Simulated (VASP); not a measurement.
Write the native input for VASP 6.6.1 that does the following.

| Quantity | Value |
| --- | --- |
| Task | single point |
| Functional | HSE06 |
| Potentials or basis | VASP PAW PBE potentials, release 64 (In_d, As) |
| Cutoff | 520 eV |
| k mesh | 1 × 1 × 1 |
| Occupations | fermi-dirac, width 0.05 eV |
| Spin | no spin polarisation |
| Dipole correction | no |
| Grid for exact exchange (PRECFOCK) | Fast |
| Further INCAR settings | LREAL = Auto; ALGO = Normal; EDIFF = 1e-06; NBANDS = 326 |
| Share of exact exchange | 0.25 |
| Screening parameter | 0.2079 1/Å |

InAs:

```
CELL_PARAMETERS angstrom
12.19101 0.00000 0.00000
0.00000 12.19101 0.00000
0.00000 0.00000 12.19101
ATOMIC_POSITIONS crystal
In 0.00000 0.00000 0.00000
In 0.00000 0.00000 0.50000
In 0.00000 0.50000 0.00000
In 0.00000 0.50000 0.50000
In 0.50000 0.00000 0.00000
In 0.50000 0.00000 0.50000
In 0.50000 0.50000 0.00000
In 0.50000 0.50000 0.50000
In 0.25000 0.25000 0.00000
In 0.25000 0.25000 0.50000
In 0.25000 0.75000 0.00000
In 0.25000 0.75000 0.50000
In 0.75000 0.25000 0.00000
In 0.75000 0.25000 0.50000
In 0.75000 0.75000 0.00000
In 0.75000 0.75000 0.50000
In 0.25000 0.00000 0.25000
In 0.25000 0.00000 0.75000
In 0.25000 0.50000 0.25000
In 0.25000 0.50000 0.75000
In 0.75000 0.00000 0.25000
In 0.75000 0.00000 0.75000
In 0.75000 0.50000 0.25000
In 0.75000 0.50000 0.75000
In 0.00000 0.25000 0.25000
In 0.00000 0.25000 0.75000
In 0.00000 0.75000 0.25000
In 0.00000 0.75000 0.75000
In 0.50000 0.25000 0.25000
In 0.50000 0.25000 0.75000
In 0.50000 0.75000 0.25000
In 0.50000 0.75000 0.75000
As 0.12500 0.12500 0.12500
As 0.12500 0.12500 0.62500
As 0.12500 0.62500 0.12500
As 0.12500 0.62500 0.62500
As 0.62500 0.12500 0.12500
As 0.62500 0.12500 0.62500
As 0.62500 0.62500 0.12500
As 0.62500 0.62500 0.62500
As 0.37500 0.37500 0.12500
As 0.37500 0.37500 0.62500
As 0.37500 0.87500 0.12500
As 0.37500 0.87500 0.62500
As 0.87500 0.37500 0.12500
As 0.87500 0.37500 0.62500
As 0.87500 0.87500 0.12500
As 0.87500 0.87500 0.62500
As 0.37500 0.12500 0.37500
As 0.37500 0.12500 0.87500
As 0.37500 0.62500 0.37500
As 0.37500 0.62500 0.87500
As 0.87500 0.12500 0.37500
As 0.87500 0.12500 0.87500
As 0.87500 0.62500 0.37500
As 0.87500 0.62500 0.87500
As 0.12500 0.37500 0.37500
As 0.12500 0.37500 0.87500
As 0.12500 0.87500 0.37500
As 0.12500 0.87500 0.87500
As 0.62500 0.37500 0.37500
As 0.62500 0.37500 0.87500
As 0.62500 0.87500 0.37500
As 0.62500 0.87500 0.87500
```

The input as run:

POSCAR

```
InAs
1.0
   12.1910140000      0.0000000000      0.0000000000
    0.0000000000     12.1910140000      0.0000000000
    0.0000000000      0.0000000000     12.1910140000
In As
32 32
Direct
    0.0000000000      0.0000000000      0.0000000000
    0.0000000000      0.0000000000      0.5000000000
    0.0000000000      0.5000000000      0.0000000000
    0.0000000000      0.5000000000      0.5000000000
    0.5000000000      0.0000000000      0.0000000000
    0.5000000000      0.0000000000      0.5000000000
    0.5000000000      0.5000000000      0.0000000000
    0.5000000000      0.5000000000      0.5000000000
    0.2500000000      0.2500000000      0.0000000000
    0.2500000000      0.2500000000      0.5000000000
    0.2500000000      0.7500000000      0.0000000000
    0.2500000000      0.7500000000      0.5000000000
    0.7500000000      0.2500000000      0.0000000000
    0.7500000000      0.2500000000      0.5000000000
    0.7500000000      0.7500000000      0.0000000000
    0.7500000000      0.7500000000      0.5000000000
    0.2500000000      0.0000000000      0.2500000000
    0.2500000000      0.0000000000      0.7500000000
    0.2500000000      0.5000000000      0.2500000000
    0.2500000000      0.5000000000      0.7500000000
    0.7500000000      0.0000000000      0.2500000000
    0.7500000000      0.0000000000      0.7500000000
    0.7500000000      0.5000000000      0.2500000000
    0.7500000000      0.5000000000      0.7500000000
    0.0000000000      0.2500000000      0.2500000000
    0.0000000000      0.2500000000      0.7500000000
    0.0000000000      0.7500000000      0.2500000000
    0.0000000000      0.7500000000      0.7500000000
    0.5000000000      0.2500000000      0.2500000000
    0.5000000000      0.2500000000      0.7500000000
    0.5000000000      0.7500000000      0.2500000000
    0.5000000000      0.7500000000      0.7500000000
    0.1250000000      0.1250000000      0.1250000000
    0.1250000000      0.1250000000      0.6250000000
    0.1250000000      0.6250000000      0.1250000000
    0.1250000000      0.6250000000      0.6250000000
    0.6250000000      0.1250000000      0.1250000000
    0.6250000000      0.1250000000      0.6250000000
    0.6250000000      0.6250000000      0.1250000000
    0.6250000000      0.6250000000      0.6250000000
    0.3750000000      0.3750000000      0.1250000000
    0.3750000000      0.3750000000      0.6250000000
    0.3750000000      0.8750000000      0.1250000000
    0.3750000000      0.8750000000      0.6250000000
    0.8750000000      0.3750000000      0.1250000000
    0.8750000000      0.3750000000      0.6250000000
    0.8750000000      0.8750000000      0.1250000000
    0.8750000000      0.8750000000      0.6250000000
    0.3750000000      0.1250000000      0.3750000000
    0.3750000000      0.1250000000      0.8750000000
    0.3750000000      0.6250000000      0.3750000000
    0.3750000000      0.6250000000      0.8750000000
    0.8750000000      0.1250000000      0.3750000000
    0.8750000000      0.1250000000      0.8750000000
    0.8750000000      0.6250000000      0.3750000000
    0.8750000000      0.6250000000      0.8750000000
    0.1250000000      0.3750000000      0.3750000000
    0.1250000000      0.3750000000      0.8750000000
    0.1250000000      0.8750000000      0.3750000000
    0.1250000000      0.8750000000      0.8750000000
    0.6250000000      0.3750000000      0.3750000000
    0.6250000000      0.3750000000      0.8750000000
    0.6250000000      0.8750000000      0.3750000000
    0.6250000000      0.8750000000      0.8750000000
```

INCAR.step1

```
SYSTEM = InAs
PREC     = Accurate       ! precision mode
ENCUT    = 520            ! plane-wave cutoff, eV
EDIFF    = 1E-5           ! SCF threshold, eV
ISMEAR   = -1             ! smearing method
SIGMA    = 0.05           ! smearing width, eV
LREAL    = Auto         
LASPH    = .True.         ! aspherical terms in the spheres
NELM     = 100            ! most SCF steps
ALGO     = Normal         ! electronic algorithm
ISIF     = 2              ! what is computed and relaxed
LWAVE    = .True.         ! write WAVECAR
LCHARG   = .False.        ! write CHGCAR
GGA      = PE             ! functional
NBANDS   = 326            ! bands
LUSENCCL = .False.
```

INCAR.step2

```
SYSTEM = InAs
PREC     = Accurate       ! precision mode
ENCUT    = 520            ! plane-wave cutoff, eV
EDIFF    = 1E-6           ! SCF threshold, eV
ISMEAR   = -1             ! smearing method
SIGMA    = 0.05           ! smearing width, eV
LREAL    = Auto         
LASPH    = .True.         ! aspherical terms in the spheres
NELM     = 100            ! most SCF steps
ALGO     = Normal         ! electronic algorithm
ISIF     = 2              ! what is computed and relaxed
LWAVE    = .False.        ! write WAVECAR
LCHARG   = .False.        ! write CHGCAR
GGA      = PE             ! functional
LHFCALC  = .True.         ! exact exchange
HFSCREEN = 0.2079         ! screening, 1/A
PRECFOCK = Fast         
ISTART   = 1            
NBANDS   = 326            ! bands
LUSENCCL = .False.
```

KPOINTS

```
Automatic mesh
0
Gamma
  1 1 1
  0 0 0
```

Potentials or basis: VASP PAW PBE potentials, release 64 (In_d, As).

Command:

```bash
$ cat potpaw_PBE.64/In_d/POTCAR potpaw_PBE.64/As/POTCAR > POTCAR
$ cp INCAR.step1 INCAR
$ mpirun -np 1 vasp_gam > vasp.out
$ cp INCAR.step2 INCAR
$ mpirun -np 1 vasp_gam > vasp.out
```

Results of the run:

```json
{"Pressure": "0.4 GPa"}
```

Caveat: the k points lie up to 0.52 Å⁻¹ apart; the PAW data sets were made with another functional, which shifts forces and pressure a little.

Wall time 27 min on 1 × NVIDIA H100 80GB with 1 thread of AMD EPYC 7R13 Processor (Zen 3), with other jobs on the host, peak memory 2 GiB.
